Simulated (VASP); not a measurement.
# H3WCl4 (P-3m1) in VASP: single point with PBE

Aim: the single point of H3WCl4 with PBE.

All numbers are computed with VASP 6.6.1; they aren't measurements. Logs are shortened: lines on timing, memory, paths and dates and some standing lists are left out, and cuts for length are marked.

## Step 1: The cell of the first run

Symmetry: P-3m1, No. 164, trigonal system. The conventional cell has a = 3.914 Å, b = 3.914 Å, c = 8.949 Å, α = 90.00°, β = 90.00°, γ = 120.00°. Within 3.4 Å of H (site symmetry -3m) lie 6 Cl at 2.54 Å and 2 H at 2.63 Å. Within 2.5 Å of H (site symmetry 3m) lie 1 W at 1.84 Å and 3 Cl at 2.41 Å. W (site symmetry -3m) has 2 H at 1.84 Å and 6 Cl at 2.48 Å within 2.5 Å. Cl (site symmetry 3m) has 3 H at 2.41 Å and 3 W at 2.48 Å and 6 Cl at 3.04 to 3.22 Å within 3.3 Å. Cl (site symmetry 3m) has 6 H at 2.54 to 2.70 Å and 6 Cl at 3.22 to 3.24 Å within 3.4 Å.

The cell was generated, and may not be a known phase.

## Step 2: Single point, PBE

INCAR

```
SYSTEM = H3WCl4
PREC = Accurate ; ENCUT = 500
EDIFF = 1E-6 ; ISMEAR = 0
SIGMA = 0.2 ; LREAL = .FALSE.
LASPH = .TRUE. ; NELM = 120
ALGO = Normal ; ISIF = 2
LWAVE = .FALSE. ; LCHARG = .FALSE.
GGA = PE ; NBANDS = 32
GGA_COMPAT = .FALSE.
```

KPOINTS

```
Automatic mesh
0
G
  5 5 2
  0 0 0
```

POSCAR

```
H3WCl4
1.0
    3.9137387523      0.0000000000      0.0000000000
   -1.9568693762      3.3893971833      0.0000000000
    0.0000000000      0.0000000000      8.9493885568
H W Cl
3 1 4
Direct
    0.0000000000      0.0000000000      0.5000000000
    0.0000000000      0.0000000000      0.2056200897
    0.0000000000      0.0000000000      0.7943799103
    0.0000000000      0.0000000000      0.0000000000
    0.3333333333      0.6666666667      0.8866424354
    0.3333333333      0.6666666667      0.3703763264
    0.6666666667      0.3333333333      0.1133575646
    0.6666666667      0.3333333333      0.6296236736
```

Potentials or basis: VASP PAW PBE potentials, release 64 (H, W_sv, Cl).

On the command line:

```console
$ cat potpaw_PBE.64/H/POTCAR potpaw_PBE.64/W_sv/POTCAR potpaw_PBE.64/Cl/POTCAR > POTCAR
$ mpirun -np 1 vasp_std > vasp.out
```

OUTCAR:

```text
SYSTEM = H3WCl4
   PREC = Accurate
   ENCUT = 500
   EDIFF = 1E-6
   ISMEAR = 0
   LREAL = .FALSE.
   LASPH = .TRUE.
   NELM = 120
   ISIF = 2
   GGA = PE

 ion  position               nearest neighbor table
   1  0.000  0.000  0.500-
   2  0.000  0.000  0.206-   4 1.84
   3  0.000  0.000  0.794-   4 1.84
   4  0.000  0.000  0.000-   2 1.84   3 1.84   5 2.48   7 2.48   7 2.48   5 2.48   7 2.48   5 2.48

   5  0.333  0.667  0.887-   4 2.48   4 2.48   4 2.48
   6  0.333  0.667  0.370-
   7  0.667  0.333  0.113-   4 2.48   4 2.48   4 2.48
   8  0.667  0.333  0.630-

  LATTYP: Found a hexagonal cell.
 ALAT       =     3.9137387523
 C/A-ratio  =     2.2866596682

  Lattice vectors:

 A1 = (   3.9137387523,   0.0000000000,   0.0000000000)
 A2 = (  -1.9568693762,   3.3893971833,   0.0000000000)
 A3 = (   0.0000000000,   0.0000000000,   8.9493885568)

Analysis of symmetry for initial positions (statically):
=====================================================================
 Subroutine PRICEL returns:
 Original cell was already a primitive cell.

 Routine SETGRP: Setting up the symmetry group for a
 hexagonal supercell.

 Subroutine GETGRP returns: Found 12 space group operations
 (whereof 12 operations were pure point group operations)
 out of a pool of 24 trial point group operations.

The static configuration has the point symmetry D_3d.

Analysis of symmetry for dynamics (positions and initial velocities):
=====================================================================
 Subroutine PRICEL returns:
 Original cell was already a primitive cell.

 Routine SETGRP: Setting up the symmetry group for a
 hexagonal supercell.

 Subroutine GETGRP returns: Found 12 space group operations
 (whereof 12 operations were pure point group operations)
 out of a pool of 24 trial point group operations.

The dynamic configuration has the point symmetry D_3d.

 Subroutine INISYM returns: Found 12 space group operations
 (whereof 12 operations are pure point group operations),
 and found     1 'primitive' translations

----------------------------------------------------------------------------------------

[... 89 lines left out ...]
   EDIFF  = 0.1E-05   stopping-criterion for ELM
   LREAL  =      F    real-space projection
   EDIFFG = 0.1E-04   stopping-criterion for IOM
   NSW    =      0    number of steps for IOM
   IBRION =     -1    ionic relax: 0-MD 1-quasi-New 2-CG
   NFREE  =      0    steps in history (QN), initial steepest desc. (CG)
   ISIF   =      2    stress and relaxation
   ISYM   =      2    0-nonsym 1-usesym 2-fastsym
   POTIM  = 0.5000    time-step for ionic-motion
   TEBEG  =    0.0;   TEEND  =   0.0 temperature during run
   PSTRESS=    0.0 pullay stress
   NELECT =      45.0000    total number of electrons
   NUPDOWN=      -1.0000    fix difference up-down
   EMIN   =  10.00;   EMAX   =-10.00  energy-range for DOS
   EFERMI =   0.00;   METHOD = LEGACY
   ISMEAR =     0;   SIGMA  =   0.20  broadening in eV -4-tet -1-fermi 0-gaus
   EFERMI_NEDOS =   21; number of points for ismear=-14 and -15
   IALGO  =     38    algorithm
   IMIX   =      4    mixing-type and parameters
     AMIX     =   0.40;   BMIX     =  1.00
     AMIX_MAG =   1.60;   BMIX_MAG =  1.00
  volume/ion in A,a.u.               =      14.84       100.14
  Fermi-wavevector in a.u.,A,eV,Ry     =   1.184795  2.238937 19.099023  1.403739
  Thomas-Fermi vector in A             =   2.321002
   LORBIT       =      0    0 simple, 1 ext, 2 COOP (PROOUT), +10 PAW based schemes
   GGA     = PE    functional components
   LHFCALC =     F    Hartree Fock is set to
   AEXX    =    0.0000 exact exchange contribution
   IVDW    =     0    specifies the selected vdW correction
   LEPSILON=     F    determine dielectric tensor
   LRPA    =     F    only Hartree local field effects (RPA)
 non-spin polarized calculation
 Gauss-broadening in eV      SIGMA  =   0.20
  energy-cutoff  :      500.00
  volume of cell :      118.72
 maximum number of plane-waves:      3035
 NGX is ok and might be reduce to    30

 number of electron      45.0000007 magnetization

 Free energy of the ion-electron system (eV)
  ---------------------------------------------------
  ext. energy  EPLUGINS =         0.00000000
  ---------------------------------------------------
  free energy    TOTEN  =       -25.83244556 eV

  energy without entropy =      -25.68183123  energy(sigma->0) =      -25.75713840

 E-fermi :   3.2983     XC(G=0):  -9.7800

 val. band max:        3.2456574427   @ k =   0.2000   0.2000   0.0000
 cond. band min:       3.3165998772   @ k =   0.4000   0.0000   0.5000
 fundamental gap:      0.0709424345
 Fermi energy:         3.2982573398

 k-point     1 :       0.0000    0.0000    0.0000
  band No.  band energies     occupation
      1     -71.2155      2.00000
      2     -35.5128      2.00000
      3     -35.5128      2.00000
      4     -35.2889      2.00000
      5     -14.8022      2.00000
      6     -13.1812      2.00000
[... 339 lines left out ...]
     31      12.0487      0.00000
     32      12.5808      0.00000

------------------------ aborting loop because EDIFF is reached ----------------------------------------

  FORCE on cell =-STRESS in cart. coord.  units (eV):
  Direction    XX          YY          ZZ          XY          YZ          ZX
  --------------------------------------------------------------------------------------
  -------------------------------------------------------------------------------------
  Total        0.3538246      0.3538246     -0.0271642     -0.0000000      0.0000000      0.0000000
  in kB        4.7751932      4.7751932     -0.3666068     -0.0000000      0.0000000      0.0000000
  external PRESSURE =       3.0612599 kB  Pullay stress =       0.0000000 kB

 VOLUME and BASIS-vectors are now :
 -----------------------------------------------------------------------------
  energy-cutoff  :      500.00
  volume of cell :      118.72
      direct lattice vectors                 reciprocal lattice vectors
     3.913738752  0.000000000  0.000000000     0.255510156  0.147518857  0.000000000
    -1.956869376  3.389397183  0.000000000     0.000000000  0.295037715  0.000000000
     0.000000000  0.000000000  8.949388557     0.000000000  0.000000000  0.111739477

 POSITION                                       TOTAL-FORCE (eV/Angst)
 -----------------------------------------------------------------------------------
      0.00000      0.00000      4.47469         0.000000      0.000000      0.000000
      0.00000      0.00000      1.84017         0.000000      0.000000      0.021252
      0.00000      0.00000      7.10921         0.000000      0.000000     -0.021252
      0.00000      0.00000      0.00000         0.000000      0.000000      0.000000
     -0.00000      2.25960      7.93491        -0.000000     -0.000000      0.038588
     -0.00000      2.25960      3.31464         0.000000     -0.000000      0.009821
      1.95687      1.12980      1.01448        -0.000000      0.000000     -0.038588
      1.95687      1.12980      5.63475        -0.000000      0.000000     -0.009821
 -----------------------------------------------------------------------------------
    total drift:                               -0.000000      0.000000     -0.000000

  FREE ENERGIE OF THE ION-ELECTRON SYSTEM (eV)
  ---------------------------------------------------
  free  energy   TOTEN  =       -25.8324455646 eV

  energy  without entropy=      -25.6818312272  energy(sigma->0) =      -25.75713840
```

stdout:

```text
POSCAR found type information on POSCAR H W Cl
 POSCAR found :  3 types and       8 ions
 scaLAPACK will be used
 LDA part: xc-table for (Slater+PW92), standard interpolation
 POSCAR, INCAR and KPOINTS ok, starting setup
 FFT: planning ... GRIDC
 FFT: planning ... GRID_SOFT
 FFT: planning ... GRID
 WAVECAR not read
 entering main loop
```

Wall time 66 s (1 thread of Intel Xeon (Emerald Rapids), shared host); peak memory 0.25 GiB.

Results:

```
Free energy            : -25.8324 eV
Pressure               : 0.3 GPa
Largest force          : 0.039 eV/Å
Band gap on the k mesh : zero (an odd number of electrons rules out a gap without spin polarisation)
```

Forces on the atoms (eV/Å):
```
H    0.000  0.000  0.000
H    0.000  0.000  0.021
H    0.000  0.000 -0.021
W    0.000  0.000  0.000
Cl   0.000  0.000  0.039
Cl   0.000  0.000  0.010
Cl   0.000  0.000 -0.039
Cl   0.000  0.000 -0.010
```

Stress tensor (GPa, compression positive):
```
 0.48  0.00  0.00
 0.00  0.48  0.00
 0.00  0.00 -0.04
```

Caveat: the k points lie up to 0.37 Å⁻¹ apart, too coarse for converged energies and pressures of a metal; spin-orbit coupling is left out, which moves the levels of the heavy elements; an odd number of electrons without spin polarisation forces a metal; a magnetic or distorted state may lie lower.

The gap in the log of VASP goes by the Fermi energy; the results here count the filled bands.